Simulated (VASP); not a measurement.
Wanted: the native input for a VASP 6.6.1 run.

```yaml
Task: single point
Functional: r2SCAN
Potentials_or_basis: VASP PAW PBE potentials, release 64 (Ti_sv)
Cutoff: 520 eV
k_mesh: 14 × 14 × 4
Occupations: fermi-dirac, width 0.1 eV
Spin: no spin polarisation
Dipole_correction: no
Further_INCAR_settings: ALGO = Normal; EDIFF = 1e-06; NBANDS = 32
```

The system is Ti.

```xyz
4
Lattice="2.8915 0.0000 0.0000 -1.4457 2.5041 0.0000 0.0000 0.0000 9.2444" Properties=species:S:1:pos:R:3 pbc="T T T"
Ti    0.0000    0.0000    0.0000
Ti    2.8915    0.0000    4.6222
Ti    0.0000    1.6694    2.3111
Ti    1.4457    0.8347    6.9333
```

One way to write it, as run:

POSCAR

```
Ti
1.0
    2.8914507106      0.0000000000      0.0000000000
   -1.4457253553      2.5040697691      0.0000000000
    0.0000000000      0.0000000000      9.2443617825
Ti
4
Direct
    0.0000000000      0.0000000000      0.0000000000
    1.0000000000      0.0000000000      0.5000000000
    0.3333333333      0.6666666667      0.2500000000
    0.6666666667      0.3333333333      0.7500000000
```

INCAR.step1

```
SYSTEM = Ti
PREC     = Accurate       ! precision mode
ENCUT    = 520            ! plane-wave cutoff, eV
ISMEAR   = -1             ! smearing method
SIGMA    = 0.1            ! smearing width, eV
LREAL    = .FALSE.        ! projectors in reciprocal space
LASPH    = .TRUE.         ! aspherical terms in the spheres
NELM     = 100            ! most SCF steps
NBANDS   = 32             ! bands
GGA      = PE             ! functional
ALGO     = Normal         ! electronic algorithm
EDIFF    = 1E-4           ! SCF threshold, eV
LWAVE    = .TRUE.         ! write WAVECAR
LCHARG   = .FALSE.        ! write CHGCAR
```

INCAR.step2

```
SYSTEM = Ti
PREC     = Accurate       ! precision mode
ENCUT    = 520            ! plane-wave cutoff, eV
EDIFF    = 1E-6           ! SCF threshold, eV
ISMEAR   = -1             ! smearing method
SIGMA    = 0.1            ! smearing width, eV
LREAL    = .FALSE.        ! projectors in reciprocal space
LASPH    = .TRUE.         ! aspherical terms in the spheres
NELM     = 100            ! most SCF steps
ALGO     = Normal         ! electronic algorithm
ISIF     = 2              ! what is computed and relaxed
LWAVE    = .FALSE.        ! write WAVECAR
LCHARG   = .FALSE.        ! write CHGCAR
METAGGA  = R2SCAN         ! meta-GGA
LMIXTAU  = .TRUE.       
NBANDS   = 32             ! bands
ISTART   = 1
```

KPOINTS

```
regular mesh
0
G
  14 14 4
  0 0 0
```

Potentials or basis: VASP PAW PBE potentials, release 64 (Ti_sv).

Launch:

```sh
$ cat potpaw_PBE.64/Ti_sv/POTCAR > POTCAR
$ cp INCAR.step1 INCAR
$ mpirun -np 1 vasp_std > vasp.out
$ cp INCAR.step2 INCAR
$ mpirun -np 1 vasp_std > vasp.out
```

It gave:

* Pressure: 5.5 GPa
* Band gap on the k mesh: zero (bands 24 and 25 overlap by 1.29 eV)

Caveat: the cell stands under pressure; the PAW data sets were made with another functional, which shifts forces and pressure a little.

Wall time 5.6 min on 1 thread of Intel(R) Xeon(R) 6975P-C (Granite Rapids), on a shared host, peak memory 0.27 GiB.
